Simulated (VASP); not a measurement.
# AgSn32C32 (a cell with a defect) in VASP: relaxation of the atoms with PBEsol

Aim: the relaxation of the atoms of AgSn32C32 (a cell with a defect) with PBEsol.

Program: VASP 6.6.1. These are calculated values, not measurements. Logs are shortened: lines on timing, memory, paths and dates and some standing lists are left out, and cuts for length are marked.

## Step 1: The cell of the first run

The cell holds a defect, 65 atoms: a = 10.068 Å, b = 10.068 Å, c = 10.068 Å, α = 90.00°, β = 90.00°, γ = 90.00°.

## Step 2: Relaxation of the atoms, PBEsol

INCAR

```
SYSTEM = AgSn32C32
PREC = Accurate
ENCUT = 520
EDIFF = 1E-7
ISMEAR = -1
SIGMA = 0.05
LREAL = Auto
LASPH = .TRUE.
NELM = 120
ALGO = Normal
ISIF = 2
LWAVE = .FALSE.
LCHARG = .FALSE.
GGA = PS
IBRION = 2
NSW = 100
EDIFFG = -0.03
NELECT = 586.0
ISYM = -1
GGA_COMPAT = .FALSE.
NELMIN = 4
KPAR = 1
```

KPOINTS

```
explicit points
1
Reciprocal
  0.25000000   0.25000000   0.25000000 1
```

POSCAR

```
AgSn32C32
1.0
   10.0679620000      0.0000000000      0.0000000000
    0.0000000000     10.0679620000      0.0000000000
    0.0000000000      0.0000000000     10.0679620000
Sn C Ag
32 32 1
Direct
    0.0013050000      0.0012090000      0.9992650000
    0.0010170000      0.9956320000      0.4996520000
    0.0010200000      0.4974660000      0.0014690000
    0.9993080000      0.5005020000      0.4989930000
    0.5047780000      0.9999770000      0.9960980000
    0.5011660000      0.9954120000      0.4989210000
    0.4994820000      0.4995910000      0.9988250000
    0.5000270000      0.4961630000      0.4995260000
    0.2492970000      0.2472250000      0.0029160000
    0.2516900000      0.2533890000      0.4992850000
    0.2489700000      0.7509570000      0.0017540000
    0.2522130000      0.7499340000      0.4958840000
    0.7489770000      0.2493480000      0.9989910000
    0.7480020000      0.2501570000      0.4972910000
    0.7476630000      0.7492360000      0.0001860000
    0.7495980000      0.7494430000      0.4939110000
    0.2496230000      0.0022950000      0.2505090000
    0.2498900000      0.9979850000      0.7503890000
    0.2503430000      0.4993030000      0.2471210000
    0.2498520000      0.4977540000      0.7514880000
    0.7516440000      0.0004000000      0.2453450000
    0.7489030000      0.9993680000      0.7509200000
    0.7501610000      0.4988060000      0.2480070000
    0.7491590000      0.4989580000      0.7483960000
    0.0006280000      0.2515900000      0.2512350000
    0.0001650000      0.2491690000      0.7503760000
    0.9982330000      0.7485070000      0.2458590000
    0.9977870000      0.7527600000      0.7445560000
    0.4983220000      0.2479360000      0.2520700000
    0.5030490000      0.2502160000      0.7475250000
    0.4985770000      0.7540350000      0.2497640000
    0.5000380000      0.7461460000      0.7505290000
    0.1260970000      0.1199200000      0.1239390000
    0.1279590000      0.1268860000      0.6253640000
    0.1247150000      0.6267930000      0.1253720000
    0.1258560000      0.6261480000      0.6260930000
    0.6238360000      0.1236040000      0.1239690000
    0.6277580000      0.1247670000      0.6235630000
    0.6240610000      0.6247760000      0.1286010000
    0.6269020000      0.6264280000      0.6243290000
    0.3754480000      0.3729880000      0.1246390000
    0.3725320000      0.3725340000      0.6237890000
    0.3745080000      0.8738950000      0.1247760000
    0.3760310000      0.8732310000      0.6209420000
    0.8737900000      0.3764790000      0.1281040000
    0.8805590000      0.3752940000      0.6271910000
    0.8765840000      0.8757520000      0.1312580000
    0.8759580000      0.8750180000      0.6258540000
    0.3723000000      0.1244530000      0.3757110000
    0.3739260000      0.1231930000      0.8767130000
    0.3749780000      0.6231180000      0.3741080000
    0.3761460000      0.6271670000      0.8723470000
    0.8738930000      0.1233400000      0.3751200000
    0.8772830000      0.1246500000      0.8759720000
    0.8733950000      0.6254930000      0.3764310000
    0.8745840000      0.6272110000      0.8762120000
    0.1241580000      0.3717370000      0.3775970000
    0.1262170000      0.3771070000      0.8735690000
    0.1236860000      0.8785690000      0.3769040000
    0.1267920000      0.8761050000      0.8755390000
    0.6262250000      0.3749540000      0.3778610000
    0.6243760000      0.3730620000      0.8784430000
    0.6273440000      0.8732340000      0.3746060000
    0.6232630000      0.8796590000      0.8707600000
    0.5020810000      0.5011960000      0.7499360000
```

Potentials or basis: VASP PAW PBE potentials, release 64 (Sn_d, C, Ag).

Started as:

```
> cat potpaw_PBE.64/Sn_d/POTCAR potpaw_PBE.64/C/POTCAR potpaw_PBE.64/Ag/POTCAR > POTCAR
> mpirun -np 8 vasp_std > vasp.out
```

OUTCAR:

```text
SYSTEM = AgSn32C32
   PREC = Accurate
   ENCUT = 520
   EDIFF = 1E-7
   ISMEAR = -1
   LREAL = Auto
   LASPH = .TRUE.
   NELM = 120
   ISIF = 2
   GGA = PS
   IBRION = 2
   NSW = 100
   EDIFFG = -0.03
   NELECT = 586.0
   ISYM = -1
   NELMIN = 4

 ion  position               nearest neighbor table
   1  0.001  0.001  0.999-  33 2.14  54 2.16  60 2.18  47 2.22   9 3.52  21 3.53  26 3.54  18 3.54
                            11 3.54  27 3.55  17 3.56  13 3.56  22 3.57  25 3.58  28 3.58  15 3.60
   2  0.001  0.996  0.500-  59 2.11  48 2.16  53 2.21  34 2.23  28 3.47  12 3.54  16 3.54  17 3.54
                            18 3.56  27 3.57  22 3.58  21 3.59  26 3.59  25 3.59  14 3.61  10 3.62
   3  0.001  0.497  0.001-  58 2.17  45 2.18  35 2.19  56 2.22  19 3.52  27 3.53  25 3.53  23 3.54
                             9 3.55  20 3.55  26 3.56  13 3.56  11 3.57  24 3.59  15 3.60  28 3.65
   4  0.999  0.501  0.499-  46 2.16  55 2.17  57 2.18  36 2.20  25 3.54  28 3.54  16 3.55  10 3.56
                            24 3.56  23 3.56  27 3.57  14 3.57  12 3.58  26 3.58  19 3.58  20 3.58
   5  0.505  1.000  0.996-  64 2.12  37 2.15  50 2.17  43 2.24  22 3.48  13 3.51  15 3.51  21 3.53
                            30 3.55  32 3.56  31 3.56  18 3.56   9 3.58  29 3.59  11 3.59  17 3.63
   6  0.501  0.995  0.499-  44 2.15  63 2.17  38 2.21  49 2.22  31 3.49  16 3.52  12 3.52  29 3.56
                            22 3.56  17 3.56  32 3.57  14 3.57  18 3.58  30 3.58  21 3.59  10 3.61
   7  0.499  0.500  0.999-  62 2.16  41 2.19  52 2.19  39 2.21  65 2.51  32 3.52  20 3.54  19 3.54
                            15 3.54  13 3.56  23 3.56  24 3.56  30 3.56  11 3.57   9 3.58  29 3.59
   8  0.500  0.496  0.500-  61 2.15  42 2.18  51 2.19  40 2.22  65 2.52  10 3.50  30 3.52  14 3.52
                            29 3.53  24 3.55  32 3.57  12 3.57  23 3.57  19 3.57  20 3.57  16 3.58
   9  0.249  0.247  0.003-  33 2.16  41 2.17  50 2.18  58 2.22  17 3.51   1 3.52  19 3.53  25 3.54
[... 65 lines left out ...]
  51  0.375  0.623  0.374-  12 2.16  19 2.18   8 2.19  31 2.20
  52  0.376  0.627  0.872-  32 2.12  65 2.18  20 2.19   7 2.19  11 2.21
  53  0.874  0.123  0.375-  14 2.18  21 2.18  25 2.20   2 2.21
  54  0.877  0.125  0.876-   1 2.16  26 2.17  13 2.19  22 2.20
  55  0.873  0.625  0.376-  16 2.12   4 2.17  23 2.20  27 2.20
  56  0.875  0.627  0.876-  15 2.17  28 2.21   3 2.22  24 2.22
  57  0.124  0.372  0.378-  10 2.14  25 2.15   4 2.18  19 2.23
  58  0.126  0.377  0.874-  20 2.13   3 2.17  26 2.19   9 2.22
  59  0.124  0.879  0.377-   2 2.11  17 2.19  12 2.19  27 2.25
  60  0.127  0.876  0.876-  18 2.15  11 2.17   1 2.18  28 2.23
  61  0.626  0.375  0.378-  14 2.13   8 2.15  23 2.20  29 2.21
  62  0.624  0.373  0.878-  13 2.14   7 2.16  30 2.18  65 2.20  24 2.21
  63  0.627  0.873  0.375-  16 2.12   6 2.17  31 2.17  21 2.21
  64  0.623  0.880  0.871-   5 2.12  22 2.12  32 2.19  15 2.23
  65  0.502  0.501  0.750-  52 2.18  40 2.18  62 2.20  42 2.23  32 2.47  24 2.49   7 2.51   8 2.52
                            30 2.53  20 2.54

IMPORTANT INFORMATION: All symmetrisations will be switched off!
NOSYMM: (Re-)initialisation of all symmetry stuff for point group C_1.

----------------------------------------------------------------------------------------

                                     Primitive cell

  volume of cell :    1020.5275

  direct lattice vectors                    reciprocal lattice vectors
    10.067962000  0.000000000  0.000000000     0.099324968  0.000000000  0.000000000
     0.000000000 10.067962000  0.000000000     0.000000000  0.099324968  0.000000000
     0.000000000  0.000000000 10.067962000     0.000000000  0.000000000  0.099324968

  length of vectors
    10.067962000 10.067962000 10.067962000     0.099324968  0.099324968  0.099324968

  position of ions in fractional coordinates (direct lattice)
     0.001305000  0.001209000  0.999265000
     0.001017000  0.995632000  0.499652000
     0.001020000  0.497466000  0.001469000
     0.999308000  0.500502000  0.498993000
     0.504778000  0.999977000  0.996098000
     0.501166000  0.995412000  0.498921000
[... 57 lines left out ...]
     0.623263000  0.879659000  0.870760000
     0.502081000  0.501196000  0.749936000

  ion indices of the primitive-cell ions
   primitive index   ion index
                 1           1
                 2           2
                 3           3
                 4           4
                 5           5
                 6           6
[... 57 lines left out ...]
                64          64
                65          65

----------------------------------------------------------------------------------------

 KPOINTS: explicit points

Read explicit list of k-points.

 Found      1 k-points:

 Following reciprocal coordinates:
            Coordinates               Weight
  0.250000  0.250000  0.250000      1.000000
   k-points           NKPTS =      1   k-points in BZ     NKDIM =      1   number of bands    NBANDS=    352
   number of dos      NEDOS =    301   number of ions     NIONS =     65
   total plane-waves  NPLWV = 512000
   dimension x,y,z NGX =    80 NGY =   80 NGZ =   80
   dimension x,y,z NGXF=   160 NGYF=  160 NGZF=  160
   ions per type =              32  32   1
   NGX,Y,Z   is equivalent  to a cutoff of  13.21, 13.21, 13.21 a.u.
   NGXF,Y,Z  is equivalent  to a cutoff of  26.42, 26.42, 26.42 a.u.
 SYSTEM =  AgSn32C32
   PREC   = accura    normal or accurate (medium, high low for compatibility)
   ISTART =      0    job   : 0-new  1-cont  2-samecut
   ICHARG =      2    charge: 1-file 2-atom 10-const
   ISPIN  =      1    spin polarized calculation?
   LNONCOLLINEAR =      F non collinear calculations
   LSORBIT =      F    spin-orbit coupling
   LASPH  =      T    aspherical Exc in radial PAW
   ENCUT  =  520.0 eV  38.22 Ry    6.18 a.u.  18.72 18.72 18.72*2*pi/ulx,y,z
   NELM   =    120;   NELMIN=  4; NELMDL= -5     # of ELM steps
   EDIFF  = 0.1E-06   stopping-criterion for ELM
   LREAL  =      T    real-space projection
   EDIFFG = -.3E-01   stopping-criterion for IOM
   NSW    =    100    number of steps for IOM
   IBRION =      2    ionic relax: 0-MD 1-quasi-New 2-CG
   NFREE  =      1    steps in history (QN), initial steepest desc. (CG)
   ISIF   =      2    stress and relaxation
   ISYM   =     -1    0-nonsym 1-usesym 2-fastsym
   POTIM  = 0.5000    time-step for ionic-motion
   TEBEG  =    0.0;   TEEND  =   0.0 temperature during run
   PSTRESS=    0.0 pullay stress
   NELECT =     586.0000    total number of electrons
   NUPDOWN=      -1.0000    fix difference up-down
   EMIN   =  10.00;   EMAX   =-10.00  energy-range for DOS
   EFERMI =   0.00;   METHOD = LEGACY
   ISMEAR =    -1;   SIGMA  =   0.05  broadening in eV -4-tet -1-fermi 0-gaus
   EFERMI_NEDOS =   21; number of points for ismear=-14 and -15
   IALGO  =     38    algorithm
   IMIX   =      4    mixing-type and parameters
     AMIX     =   0.40;   BMIX     =  1.00
     AMIX_MAG =   1.60;   BMIX_MAG =  1.00
  volume/ion in A,a.u.               =      15.70       105.95
  Fermi-wavevector in a.u.,A,eV,Ry     =   1.360711  2.571370 25.191644  1.851534
  Thomas-Fermi vector in A             =   2.487349
   LORBIT       =      0    0 simple, 1 ext, 2 COOP (PROOUT), +10 PAW based schemes
   GGA     = PS    functional components
   LHFCALC =     F    Hartree Fock is set to
   AEXX    =    0.0000 exact exchange contribution
   IVDW    =     0    specifies the selected vdW correction
   LEPSILON=     F    determine dielectric tensor
   LRPA    =     F    only Hartree local field effects (RPA)
 conjugate gradient relaxation of ions
 non-spin polarized calculation
  energy-cutoff  :      520.00
  volume of cell :     1020.53
 maximum number of plane-waves:     27460
 NGX is ok and might be reduce to    80

--------------------------------------- Ionic step        1  -------------------------------------------

 number of electron     586.0000099 magnetization

 Free energy of the ion-electron system (eV)
  ---------------------------------------------------
  ext. energy  EPLUGINS =         0.00000000
  ---------------------------------------------------
  free energy    TOTEN  =      -400.30345648 eV

  energy without entropy =     -400.30345636  energy(sigma->0) =     -400.30345642

------------------------ aborting loop because EDIFF is reached ----------------------------------------

  FORCE on cell =-STRESS in cart. coord.  units (eV):
  Direction    XX          YY          ZZ          XY          YZ          ZX
  --------------------------------------------------------------------------------------
  -------------------------------------------------------------------------------------
  Total       10.7378524     11.3068910     10.3369615     -7.8986010     -4.3238505     -5.3012007
  in kB       16.8578937     17.7512560     16.2285149    -12.4004102     -6.7882300     -8.3226212
  external PRESSURE =      16.9458882 kB  Pullay stress =       0.0000000 kB
[... 278 lines left out ...]
  FREE ENERGIE OF THE ION-ELECTRON SYSTEM (eV)
  ---------------------------------------------------
  free  energy   TOTEN  =      -402.7247573215 eV

  energy  without entropy=     -402.7247572762  energy(sigma->0) =     -402.72475730

[... ionic steps 4 to 9 ...]

--------------------------------------- Ionic step       10  -------------------------------------------

 number of electron     586.0000113 magnetization

------------------------ aborting loop because EDIFF is reached ----------------------------------------
[... 193 lines left out ...]
--------------------------------------- Ionic step       12  -------------------------------------------

 number of electron     586.0000111 magnetization

 Free energy of the ion-electron system (eV)
  ---------------------------------------------------
  ext. energy  EPLUGINS =         0.00000000
  ---------------------------------------------------
  free energy    TOTEN  =      -403.06168260 eV

  energy without entropy =     -403.06168255  energy(sigma->0) =     -403.06168257

 E-fermi :   8.9624     XC(G=0): -11.1340

 val. band max:        8.0163207872   @ k =   0.2500   0.2500   0.2500
 cond. band min:       9.8790349883   @ k =   0.2500   0.2500   0.2500
 fundamental gap:      1.8627142011
 Fermi energy:         8.9623810571

 k-point     1 :       0.2500    0.2500    0.2500
  band No.  band energies     occupation
      1     -13.0125      2.00000
      2     -13.0120      2.00000
      3     -13.0118      2.00000
      4     -12.9862      2.00000
      5     -12.9849      2.00000
      6     -12.9846      2.00000
[... 297 lines left out ...]
    304      11.0007      0.00000
    305      11.1235      0.00000
 [bands above 305 left out]

------------------------ aborting loop because EDIFF is reached ----------------------------------------

  FORCE on cell =-STRESS in cart. coord.  units (eV):
  Direction    XX          YY          ZZ          XY          YZ          ZX
  --------------------------------------------------------------------------------------
  -------------------------------------------------------------------------------------
  Total        3.0179616      3.0696276      3.0439411     -3.2730587     -3.3029426     -3.2686505
  in kB        4.7380494      4.8191625      4.7788360     -5.1385392     -5.1854554     -5.1316186
  external PRESSURE =       4.7786826 kB  Pullay stress =       0.0000000 kB
[... 80 lines left out ...]
  FREE ENERGIE OF THE ION-ELECTRON SYSTEM (eV)
  ---------------------------------------------------
  free  energy   TOTEN  =      -403.0616825956 eV

  energy  without entropy=     -403.0616825478  energy(sigma->0) =     -403.06168257

 reached required accuracy - stopping structural energy minimisation
```

Run time: 19 min. Hardware: 8 MPI ranks of AMD EPYC 7R13 (Zen 3), shared host; peak memory 0.36 GiB.

What came out:

```yaml
Free_energy: -403.0617 eV
Energy_gained_by_relaxing: 42.4 meV/atom
Ionic_steps: 12
Largest_force_after_relaxing: 0.024 eV/Å
```

Forces on the atoms (eV/Å):
```
Sn   0.001  0.008 -0.012
Sn  -0.005 -0.003  0.005
Sn   0.008 -0.005 -0.015
Sn  -0.002 -0.001  0.003
Sn   0.005  0.008 -0.006
Sn  -0.009 -0.002  0.013
Sn   0.007  0.018 -0.001
Sn   0.006  0.005 -0.007
Sn   0.005  0.012 -0.005
Sn   0.004 -0.001 -0.006
Sn   0.006 -0.006  0.002
Sn   0.007 -0.004  0.011
Sn  -0.002 -0.002 -0.002
Sn  -0.018 -0.005 -0.002
Sn   0.003 -0.011 -0.001
Sn  -0.002 -0.009  0.008
Sn   0.005 -0.001 -0.001
Sn   0.005  0.016  0.006
Sn   0.019  0.007  0.002
Sn  -0.009  0.001 -0.004
Sn  -0.010  0.001  0.002
Sn  -0.015 -0.003 -0.001
Sn   0.002 -0.002  0.000
Sn  -0.007  0.005  0.007
Sn  -0.004  0.006 -0.002
Sn  -0.014  0.008 -0.018
Sn   0.004 -0.017  0.004
Sn   0.002 -0.011  0.000
Sn   0.001  0.012 -0.003
Sn  -0.009 -0.007  0.006
Sn   0.007 -0.010  0.010
Sn  -0.001  0.007  0.014
C    0.007 -0.003 -0.009
C    0.003  0.001  0.003
C    0.007 -0.008 -0.001
C    0.006 -0.001 -0.002
C   -0.004  0.005 -0.003
C   -0.005 -0.001 -0.007
C    0.006  0.003 -0.002
C   -0.007  0.003  0.017
C    0.007  0.007 -0.004
C   -0.004 -0.013 -0.011
C    0.016 -0.015  0.002
C   -0.005  0.006  0.010
C    0.003 -0.002 -0.009
C   -0.014 -0.003 -0.010
C    0.006  0.000  0.011
C   -0.001 -0.002  0.009
C    0.012  0.004 -0.005
C    0.008  0.012 -0.001
C    0.001  0.001  0.011
C    0.002 -0.006  0.002
C   -0.006 -0.001  0.001
C   -0.007  0.005 -0.006
C    0.000 -0.001  0.008
C   -0.006  0.001 -0.002
C   -0.001  0.009 -0.007
C   -0.001 -0.004 -0.015
C    0.007  0.006  0.010
C    0.006 -0.006  0.000
C   -0.003  0.000  0.000
C   -0.001  0.004 -0.007
C   -0.008 -0.007  0.012
C    0.003 -0.007  0.010
Ag  -0.017 -0.004 -0.009
```

The path:
```
step  energy change (eV)  largest force (eV/Å)  pressure (GPa)
   1              0.0000                4.9924            1.69
   2             -2.0810                2.2064            0.73
   3             -2.4213                0.9246            0.69
   4             -2.6750                0.3271            0.57
   5             -2.6874                0.4238            0.56
   6             -2.7424                0.1192            0.50
   7             -2.7437                0.1359            0.50
   8             -2.7535                0.0561            0.48
   9             -2.7537                0.0715            0.48
  10             -2.7569                0.0429            0.48
  11             -2.7571                0.0419            0.48
  12             -2.7582                0.0245            0.48
```

Caveat: the cell carries a net charge on a neutralising background, which shifts energy and pressure; the cell is charged against a uniform background, so pressure and absolute levels hang on convention; the PAW data sets were made with another functional, which shifts forces and pressure a little; spin-orbit coupling is left out, which moves the levels of the heavy elements.
